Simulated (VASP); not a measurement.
A run of VASP 6.6.1 is set up as follows.

Contents of INCAR:

```
SYSTEM = Yb3Be2
  ALGO = Normal
  EDIFF = 1E-6
  ENCUT = 520
  GGA = PE
  ISIF = 2
  ISMEAR = 0
  LASPH = .TRUE.
  LCHARG = .FALSE.
  LREAL = .FALSE.
  LWAVE = .FALSE.
  NBANDS = 46
  NELM = 100
  PREC = Accurate
  SIGMA = 0.1
```

File KPOINTS:

```
k-points
0
G
  4 4 4
  0 0 0
```

The input POSCAR:

```
Yb3Be2
1.0
    4.7133356100      0.0000000000      0.0000000000
    0.0000000000      4.7133356100      0.0000000000
    0.0000000000      0.0000000000      4.7133356100
Yb Be
3 2
Direct
    0.0000000000      0.5000000000      0.5000000000
    0.5000000000      0.0000000000      0.5000000000
    0.5000000000      0.5000000000      0.0000000000
    0.0000000000      0.0000000000      0.0000000000
    0.5000000000      0.5000000000      0.5000000000
```

Potentials or basis: VASP PAW PBE potentials, release 64 (Yb, Be).

The run is started by

```console
$ cat potpaw_PBE.64/Yb/POTCAR potpaw_PBE.64/Be/POTCAR > POTCAR
$ mpirun -np 1 vasp_std > vasp.out
```

(1) Predict the band gap on the k mesh.

(2) Estimate the pressure.

## Answers

(1) zero (band 38 reaches 2.80 eV, above the bottom of band 39 at 2.46 eV).

(2) 12.7 GPa.

Caveat: spin-orbit coupling is left out, which moves the levels of the heavy elements; without U or exact exchange the f levels are misplaced, which can close gaps and shift moments and volumes.

The PBE single point behind this (5 atoms in its input) needed 2 min of wall time on one MPI rank of Intel Xeon Platinum 8488C (Sapphire Rapids). The host was shared, so the time is rough.
